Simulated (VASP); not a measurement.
# SiSeS in VASP: a series of runs

The runs below take SiSeS through single point, with LDA, PBEsol, PBE.

Program: VASP 6.6.1. These are calculated values, not measurements. Logs are shortened: lines on timing, memory, paths and dates and some standing lists are left out, and cuts for length are marked.

## (1) The cell of the first run

The cell holds a slab with vacuum, 3 atoms: a = 3.343 Å, b = 3.343 Å, c = 29.172 Å, α = 90.00°, β = 90.00°, γ = 120.00°.

## (2) Single point, LDA

INCAR reads:

```
SYSTEM = SiSeS
PREC = Accurate
ENCUT = 520
EDIFF = 1E-6
ISMEAR = -1
SIGMA = 0.02
LREAL = .FALSE.
LASPH = .TRUE.
NELM = 80
ALGO = Normal
ISIF = 2
LWAVE = .FALSE.
LCHARG = .FALSE.
LDIPOL = .TRUE.
IDIPOL = 3
DIPOL = 0.5 0.5 0.309
NBANDS = 15
```

KPOINTS reads:

```
Automatic mesh
0
G
  12 12 1
  0 0 0
```

POSCAR reads:

```
SiSeS
1.0
    3.3430622473      0.0000000000      0.0000000000
   -1.6715311237      2.8951768326      0.0000000000
    0.0000000000      0.0000000000     29.1716634352
Si S Se
1 1 1
Direct
    0.0000000000      0.0000000000      0.3102371982
    0.3333333333      0.6666666667      0.3545584707
    0.6666666667      0.3333333333      0.2607600526
```

Potentials or basis: VASP PAW LDA potentials, release 64 (Si, S, Se).

Started as:

```bash
$ cat potpaw_LDA.64/Si/POTCAR potpaw_LDA.64/S/POTCAR potpaw_LDA.64/Se/POTCAR > POTCAR
$ mpirun -np 1 vasp_std > vasp.out
```

OUTCAR:

```text
SYSTEM = SiSeS
   PREC = Accurate
   ENCUT = 520
   EDIFF = 1E-6
   ISMEAR = -1
   LREAL = .FALSE.
   LASPH = .TRUE.
   NELM = 80
   ISIF = 2

 ion  position               nearest neighbor table
   1  0.000  0.000  0.310-   2 2.32   2 2.32   2 2.32   3 2.41   3 2.41   3 2.41
   2  0.333  0.667  0.355-   1 2.32   1 2.32   1 2.32
   3  0.667  0.333  0.261-   1 2.41   1 2.41   1 2.41

  LATTYP: Found a hexagonal cell.
 ALAT       =     3.3430622473
 C/A-ratio  =     8.7260305903

  Lattice vectors:

 A1 = (   3.3430622473,   0.0000000000,   0.0000000000)
 A2 = (  -1.6715311237,   2.8951768326,   0.0000000000)
 A3 = (   0.0000000000,   0.0000000000,  29.1716634352)

Analysis of symmetry for initial positions (statically):
=====================================================================
 Subroutine PRICEL returns:
 Original cell was already a primitive cell.

 Routine SETGRP: Setting up the symmetry group for a
 hexagonal supercell.

 Subroutine GETGRP returns: Found  6 space group operations
 (whereof  6 operations were pure point group operations)
 out of a pool of 24 trial point group operations.

The static configuration has the point symmetry C_3v.

Analysis of symmetry for dynamics (positions and initial velocities):
=====================================================================
 Subroutine PRICEL returns:
 Original cell was already a primitive cell.

 Routine SETGRP: Setting up the symmetry group for a
 hexagonal supercell.

 Subroutine GETGRP returns: Found  6 space group operations
 (whereof  6 operations were pure point group operations)
 out of a pool of 24 trial point group operations.

The dynamic configuration has the point symmetry C_3v.

 Subroutine INISYM returns: Found  6 space group operations
 (whereof  6 operations are pure point group operations),
 and found     1 'primitive' translations

----------------------------------------------------------------------------------------

                                     Primitive cell

  volume of cell :     282.3454

  direct lattice vectors                    reciprocal lattice vectors
     3.343062247  0.000000000  0.000000000     0.299126946  0.172701023  0.000000000
    -1.671531124  2.895176833  0.000000000     0.000000000  0.345402045  0.000000000
     0.000000000  0.000000000 29.171663435     0.000000000  0.000000000  0.034279842

  length of vectors
     3.343062247  3.343062247 29.171663435     0.345402045  0.345402045  0.034279842

  position of ions in fractional coordinates (direct lattice)
     0.000000000  0.000000000  0.310237198
     0.333333333  0.666666667  0.354558471
     0.666666667  0.333333333  0.260760053

  ion indices of the primitive-cell ions
   primitive index   ion index
                 1           1
                 2           2
                 3           3

----------------------------------------------------------------------------------------

 KPOINTS: Automatic mesh

Automatic generation of k-mesh.
 Grid dimensions read from file:
 generate k-points for:   12   12    1

 Generating k-lattice:

  Cartesian coordinates                     Fractional coordinates (reciprocal lattice)
     0.024927245  0.014391752  0.000000000     0.083333333  0.000000000  0.000000000
     0.000000000  0.028783504  0.000000000     0.000000000  0.083333333  0.000000000
     0.000000000  0.000000000  0.034279842     0.000000000  0.000000000  1.000000000

  Length of vectors
     0.028783504  0.028783504  0.034279842

  Shift w.r.t. Gamma in fractional coordinates (k-lattice)
     0.000000000  0.000000000  0.000000000

 Subroutine IBZKPT returns following result:
 ===========================================

 Found     19 irreducible k-points:

 Following reciprocal coordinates:
            Coordinates               Weight
  0.000000  0.000000  0.000000      1.000000
  0.083333  0.000000  0.000000      6.000000
  0.166667 -0.000000  0.000000      6.000000
  0.250000  0.000000  0.000000      6.000000
  0.333333  0.000000  0.000000      6.000000
  0.416667  0.000000  0.000000      6.000000
[... 11 lines left out ...]
  0.333333  0.250000  0.000000     12.000000
  0.333333  0.333333  0.000000      2.000000
   k-points           NKPTS =     19   k-points in BZ     NKDIM =     19   number of bands    NBANDS=     15
   number of dos      NEDOS =    301   number of ions     NIONS =      3
   total plane-waves  NPLWV = 175616
   dimension x,y,z NGX =    28 NGY =   28 NGZ =  224
   dimension x,y,z NGXF=    56 NGYF=   56 NGZF=  448
   ions per type =               1   1   1
   NGX,Y,Z   is equivalent  to a cutoff of  13.92, 13.92, 12.77 a.u.
   NGXF,Y,Z  is equivalent  to a cutoff of  27.85, 27.85, 25.53 a.u.
 SYSTEM =  SiSeS
   PREC   = accura    normal or accurate (medium, high low for compatibility)
   ISTART =      0    job   : 0-new  1-cont  2-samecut
   ICHARG =      2    charge: 1-file 2-atom 10-const
   ISPIN  =      1    spin polarized calculation?
   LNONCOLLINEAR =      F non collinear calculations
   LSORBIT =      F    spin-orbit coupling
   LASPH  =      T    aspherical Exc in radial PAW
   ENCUT  =  520.0 eV  38.22 Ry    6.18 a.u.   6.22  6.22 54.24*2*pi/ulx,y,z
   NELM   =     80;   NELMIN=  2; NELMDL= -5     # of ELM steps
   EDIFF  = 0.1E-05   stopping-criterion for ELM
   LREAL  =      F    real-space projection
   EDIFFG = 0.1E-04   stopping-criterion for IOM
   NSW    =      0    number of steps for IOM
   IBRION =     -1    ionic relax: 0-MD 1-quasi-New 2-CG
   NFREE  =      0    steps in history (QN), initial steepest desc. (CG)
   ISIF   =      2    stress and relaxation
   ISYM   =      2    0-nonsym 1-usesym 2-fastsym
   POTIM  = 0.5000    time-step for ionic-motion
   TEBEG  =    0.0;   TEEND  =   0.0 temperature during run
   PSTRESS=    0.0 pullay stress
   NELECT =      16.0000    total number of electrons
   NUPDOWN=      -1.0000    fix difference up-down
   EMIN   =  10.00;   EMAX   =-10.00  energy-range for DOS
   EFERMI =   0.00;   METHOD = LEGACY
   ISMEAR =    -1;   SIGMA  =   0.02  broadening in eV -4-tet -1-fermi 0-gaus
   EFERMI_NEDOS =   21; number of points for ismear=-14 and -15
   IALGO  =     38    algorithm
   IMIX   =      4    mixing-type and parameters
     AMIX     =   0.40;   BMIX     =  1.00
     AMIX_MAG =   1.60;   BMIX_MAG =  1.00
  volume/ion in A,a.u.               =      94.12       635.12
  Fermi-wavevector in a.u.,A,eV,Ry     =   0.628813  1.188284  5.379816  0.395405
  Thomas-Fermi vector in A             =   1.690887
   LORBIT       =      0    0 simple, 1 ext, 2 COOP (PROOUT), +10 PAW based schemes
   GGA     = CA    functional components
   LHFCALC =     F    Hartree Fock is set to
   AEXX    =    0.0000 exact exchange contribution
   IVDW    =     0    specifies the selected vdW correction
   LEPSILON=     F    determine dielectric tensor
   LRPA    =     F    only Hartree local field effects (RPA)
 non-spin polarized calculation
  energy-cutoff  :      520.00
  volume of cell :      282.35
 maximum number of plane-waves:      7657
 NGX is ok and might be reduce to    28
   NGX = 13   NGY = 13   NGZ =109

 number of electron      15.9999999 magnetization

 dipolmoment           0.000000      0.000000      0.014423 electrons x Angstroem

 Free energy of the ion-electron system (eV)
  ---------------------------------------------------
  ext. energy  EPLUGINS =         0.00000000
  ---------------------------------------------------
  free energy    TOTEN  =       -16.14119040 eV

  energy without entropy =      -16.14119035  energy(sigma->0) =      -16.14119038

 E-fermi :  -3.3531     XC(G=0):  -2.4138

 val. band max:       -3.6320825499   @ k =   0.0833   0.0000   0.0000
 cond. band min:      -3.0892463374   @ k =   0.5000   0.0000   0.0000
 fundamental gap:      0.5428362124
 Fermi energy:        -3.3530955372

 k-point     1 :       0.0000    0.0000    0.0000
  band No.  band energies     occupation
      1     -19.3290      2.00000
      2     -16.9302      2.00000
      3      -9.7767      2.00000
      4      -5.3797      2.00000
      5      -4.8921      2.00000
      6      -4.8921      2.00000
      7      -3.6745      2.00000
      8      -3.6745      2.00000
      9      -0.8205      0.00000
     10       0.3198      0.00000
     11       0.9266      0.00000
     12       0.9266      0.00000
     13       1.5903      0.00000
     14       1.9538      0.00000
     15       2.2790      0.00000

 k-point     2 :       0.0833    0.0000    0.0000
  band No.  band energies     occupation
      1     -19.2274      2.00000
      2     -16.8570      2.00000
      3      -9.7274      2.00000
      4      -5.7059      2.00000
      5      -5.2986      2.00000
      6      -5.1680      2.00000
      7      -4.2832      2.00000
      8      -3.6321      2.00000
      9      -0.3868      0.00000
     10       0.5773      0.00000
     11       1.0583      0.00000
     12       1.1165      0.00000
     13       1.8916      0.00000
     14       2.0536      0.00000
     15       2.4097      0.00000
[... 275 lines left out ...]
      3     -12.0660      2.00000
      4      -9.3397      2.00000
      5      -8.7294      2.00000
      6      -7.8180      2.00000
      7      -5.4933      2.00000
      8      -4.8626      2.00000
      9      -1.3160      0.00000
     10       1.5303      0.00000
     11       2.4297      0.00000
     12       3.0533      0.00000
     13       3.6500      0.00000
     14       4.9779      0.00000
     15       5.5431      0.00000

 k-point    19 :       0.3333    0.3333    0.0000
  band No.  band energies     occupation
      1     -16.0264      2.00000
      2     -15.9445      2.00000
      3     -12.2429      2.00000
      4      -9.1076      2.00000
      5      -8.7754      2.00000
      6      -8.4733      2.00000
      7      -5.2644      2.00000
      8      -5.0341      2.00000
      9      -1.3742      0.00000
     10       1.9865      0.00000
     11       2.1532      0.00000
     12       3.2563      0.00000
     13       4.7786      0.00000
     14       4.9089      0.00000
     15       5.5168      0.00000

------------------------ aborting loop because EDIFF is reached ----------------------------------------

 vacuum level on the upper side and lower side of the slab       (xc-potential included)         0.125        -0.140

  FORCE on cell =-STRESS in cart. coord.  units (eV):
  Direction    XX          YY          ZZ          XY          YZ          ZX
  --------------------------------------------------------------------------------------
  -------------------------------------------------------------------------------------
  Total        0.0384041      0.0384041      0.0427137     -0.0000000      0.0000000      0.0000000
  in kB        0.2179250      0.2179250      0.2423801     -0.0000000      0.0000000      0.0000000
  external PRESSURE =       0.2260767 kB  Pullay stress =       0.0000000 kB

 VOLUME and BASIS-vectors are now :
 -----------------------------------------------------------------------------
  energy-cutoff  :      520.00
  volume of cell :      282.35
      direct lattice vectors                 reciprocal lattice vectors
     3.343062247  0.000000000  0.000000000     0.299126946  0.172701023  0.000000000
    -1.671531124  2.895176833  0.000000000     0.000000000  0.345402045  0.000000000
     0.000000000  0.000000000 29.171663435     0.000000000  0.000000000  0.034279842

 POSITION                                       TOTAL-FORCE (eV/Angst)
 -----------------------------------------------------------------------------------
      0.00000      0.00000      9.05014        -0.000000      0.000000      0.048021
     -0.00000      1.93012     10.34306        -0.000000      0.000000     -0.006083
      1.67153      0.96506      7.60680         0.000000      0.000000     -0.041938
 -----------------------------------------------------------------------------------
    total drift:                               -0.000000      0.000000      0.000130

  FREE ENERGIE OF THE ION-ELECTRON SYSTEM (eV)
  ---------------------------------------------------
  free  energy   TOTEN  =       -16.1411903996 eV

  energy  without entropy=      -16.1411903540  energy(sigma->0) =      -16.14119038

 vacuum level on the upper side and lower side of the slab         2.405         2.135
```

Run time: 64 s. Hardware: 1 thread of Intel Xeon 6975P-C (Granite Rapids), shared host; peak memory 0.39 GiB.

What came out:

* Free energy: -16.1412 eV
* Largest force: 0.048 eV/Å
* Band gap on the k mesh: 0.54 eV (least direct gap 1.36 eV)

Forces on the atoms (eV/Å):
```
Si   0.000  0.000  0.048
S    0.000  0.000 -0.006
Se   0.000  0.000 -0.042
```

## (3) Single point, PBEsol

This run uses another cell than the first one.

INCAR reads:

```
SYSTEM = SiSeS
ALGO = Normal
DIPOL = 0.5 0.5 0.309
EDIFF = 1E-6
ENCUT = 520
GGA = PS
IDIPOL = 3
ISIF = 2
ISMEAR = -1
LASPH = .True.
LCHARG = .False.
LDIPOL = .True.
LREAL = .False.
LWAVE = .False.
NBANDS = 15
NELM = 100
PREC = Accurate
SIGMA = 0.02
```

KPOINTS reads:

```
k-points
0
Gamma
  12 12 1
  0 0 0
```

POSCAR reads:

```
SiSeS
1.0
    3.3653936092      0.0000000000      0.0000000000
   -1.6826968046      2.9145163593      0.0000000000
    0.0000000000      0.0000000000     29.1716634352
Si S Se
1 1 1
Direct
    0.0000000000      0.0000000000      0.3102465704
    0.3333333333      0.6666666667      0.3547916043
    0.6666666667      0.3333333333      0.2605175468
```

Potentials or basis: VASP PAW PBE potentials, release 64 (Si, S, Se).

Started as:

```bash
$ cat potpaw_PBE.64/Si/POTCAR potpaw_PBE.64/S/POTCAR potpaw_PBE.64/Se/POTCAR > POTCAR
$ mpirun -np 1 vasp_std > vasp.out
```

Wall time 71 s (1 thread of Intel Xeon 6975P-C (Granite Rapids), shared host); peak memory 0.47 GiB.

The run converged. Its results:

```
Free energy            : -15.4065 eV
Largest force          : 0.039 eV/Å
Band gap on the k mesh : 0.59 eV (least direct gap 1.39 eV)
```

Forces in eV/Å, atoms in the order of the input:
```
Si   0.000  0.000  0.036
S    0.000  0.000  0.002
Se   0.000  0.000 -0.039
```

Levels at points of the mesh, in eV from the valence-band top:
```
           k point  band 5  band 6  band 7  band 8  band 9  band 10  band 11  band 12
(0.00, 0.00, 0.00)   -1.25   -1.25   -0.04   -0.04    2.78     3.92     4.55     4.55
(0.50, 0.00, 0.00)   -3.35   -3.07   -1.45   -0.80    0.59     4.27     4.81     5.73
```

Caveat: the PAW data sets were made with another functional, which shifts forces and pressure a little.

(Continued in part 2 of 2.)
